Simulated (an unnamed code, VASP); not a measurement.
## One calculation of AgCl, two programs

Contents of POSCAR:

```
AgCl
1.0
    3.3955880419     -0.0910017595      0.0000000000
   -0.0910017595      3.3955880419      0.0000000000
    0.0000000000      0.0000000000      3.3955880419
Ag Cl
1 1
Direct
    0.0000000000      0.0000000000      0.0000000000
    0.5000000000      0.5000000000      0.5000000000
```

Contents of INCAR.step1:

```
SYSTEM = AgCl
  ALGO = Normal
  EDIFF = 1E-5
  ENCUT = 520
  GGA = PE
  ISIF = 2
  ISMEAR = 0
  KPAR = 2
  LASPH = .True.
  LCHARG = .False.
  LREAL = .False.
  LWAVE = .True.
  NBANDS = 16
  NELM = 60
  PREC = Accurate
  SIGMA = 0.01
```

INCAR.step2

```
SYSTEM = AgCl
  ALGO = Normal
  EDIFF = 1E-6
  ENCUT = 520
  GGA = PE
  HFSCREEN = 0.2079
  ISIF = 2
  ISMEAR = 0
  ISTART = 1
  KPAR = 2
  LASPH = .True.
  LCHARG = .False.
  LHFCALC = .True.
  LREAL = .False.
  LWAVE = .False.
  NBANDS = 16
  NELM = 60
  PREC = Accurate
  PRECFOCK = Normal
  SIGMA = 0.01
```

File KPOINTS:

```
k-points
0
Gamma
  6 6 6
  0 0 0
```

Input for the unnamed code:

```yaml
crystal:
  lattice:
    - [3.3955880419, -0.0910017595, 0.0]
    - [-0.0910017595, 3.3955880419, 0.0]
    - [0.0, 0.0, 3.3955880419]
  atoms:
    - { symbol: Ag, position: [0.0, 0.0, 0.0] }
    - { symbol: Cl, position: [0.5, 0.5, 0.5] }
kpoints:
  mp_grid: { grid: [6, 6, 6] }
  band_path:
    path:
      - [0.0, 0.0, 0.0]
      - [0.0, 0.5, 0.0]
      - [0.5, 0.5, 0.0]
      - [0.5, 0.5, 0.5]
      - [0.0, 0.0, 0.5]
    npoints: 1
hamiltonian:
  xc: hse06
scf:
  occupations: { method: fixed }
  n_extra_bands: 4
output:
  forces: true
  stress: true
  eigenvalues: true
```

Change from the starting cell: shear_xy strain -5.4%.

Alike in both runs: task single point; functional HSE06; k mesh 6 × 6 × 6; no spin polarisation.

```csv
,VASP,unnamed code
version,VASP 6.6.1,unnamed code
potentials or method,"VASP PAW PBE potentials, release 64 (Ag, Cl)","plane waves, PAW"
plane-wave cutoff (eV),520,420
occupations,"gaussian, width 0.01 eV",fixed
valence electrons in the cell,18,26
```

|  | VASP | unnamed code | unnamed code less VASP |
| --- | --- | --- | --- |
| gap on the k mesh at the Fermi level (eV) | 1.83 | 1.84 | +0.015 |
| pressure (GPa) | 1.2 | 1.4 | +0.18 |
| traceless stress, the component that is largest in VASP (GPa) | -0.55 | -0.53 | +0.017 |

VASP's potentials hold 18 valence electrons a cell and the unnamed code's 26, so a difference there can come from the potentials and not from the codes. The unnamed code's warnings: stress exchange threshold loose, stress scf threshold loose.

Run times:

|  | unnamed code | VASP |
| --- | --- | --- |
| wall time | 29 s | not given |
| run on | 4 threads | 2 cores (one MPI rank each) |
| processor | Arm Neoverse V1 | Intel Xeon Platinum 8488C (Sapphire Rapids) |
| launch command | `dft run input.yaml --threads 4 --pin off --max-ram 3686MiB --backend cpu --events-out ev --progress --plain --runs-dir out` | `mpirun -np 2 vasp_std > vasp.out` |

Each run was timed once on a host shared with other jobs, which can slow it. A time includes anything else that the run computed. The unnamed code was a development build. These times show the scale of the cost.
